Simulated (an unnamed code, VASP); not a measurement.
# ScTi2O2: VASP beside the unnamed code

```
Sc Ti O
1.0
     3.02448    0.00000    0.00000
    -1.51224    2.61927    0.00000
     0.00000    0.00000    7.54918
Sc Ti O
1 2 2
Cartesian
  0.0000 0.0000 0.0000
  0.0000 1.7462 2.6134
  1.5122 0.8731 4.9358
  0.0000 1.7462 6.2744
  1.5122 0.8731 1.2748
```

Change from the starting cell: built by hand: Layered vacancy-ordered rocksalt, anti-La2O3-like stacking (P-3m1, No. 164).

Alike in both runs: functional PBE; k mesh 12 × 12 × 4; occupations gaussian, width 0.1 eV; no spin polarisation.

The unnamed code relaxed the structure, and its values are those at the end. VASP's run is a single point on that final structure, the one shown.

```csv
,VASP,unnamed code
version,VASP 6.6.1,unnamed code
potentials or method,"VASP PAW PBE potentials, release 64 (Sc_sv, Ti_sv, O)","scalar-relativistic, plane waves, PAW"
plane-wave cutoff (eV),520,420
valence electrons in the cell,47,47
```

```csv
,VASP,unnamed code,unnamed code less VASP
gap on the k mesh at the Fermi level (eV),none,none,-
pressure (GPa),0.6,0.0,-0.63
rms of the force components (eV/Å),0.025,0.000,-0.0244
```

A gap of «none» marks a metal or a gap that the smearing closes. With one functional, cell and mesh, what is left measures potentials, basis and numerics.

Cost of the runs:

|  | VASP | unnamed code |
| --- | --- | --- |
| wall time | not given | 18 s |
| run on | 1 core | 1 thread |
| processor | Intel Xeon 6975P-C (Granite Rapids) | AMD EPYC 9R45 (Zen 5) |
| launch command | `mpirun -np 1 vasp_std > vasp.out` | `dft run input.yaml --threads 1 --pin off --max-ram 2560MiB --backend cpu --events-out ev --progress --plain --runs-dir out` |

Each run was timed once on a shared host, so it is rough. The unnamed code's time covers its whole relaxation, of 6 steps. The unnamed code was a development build.
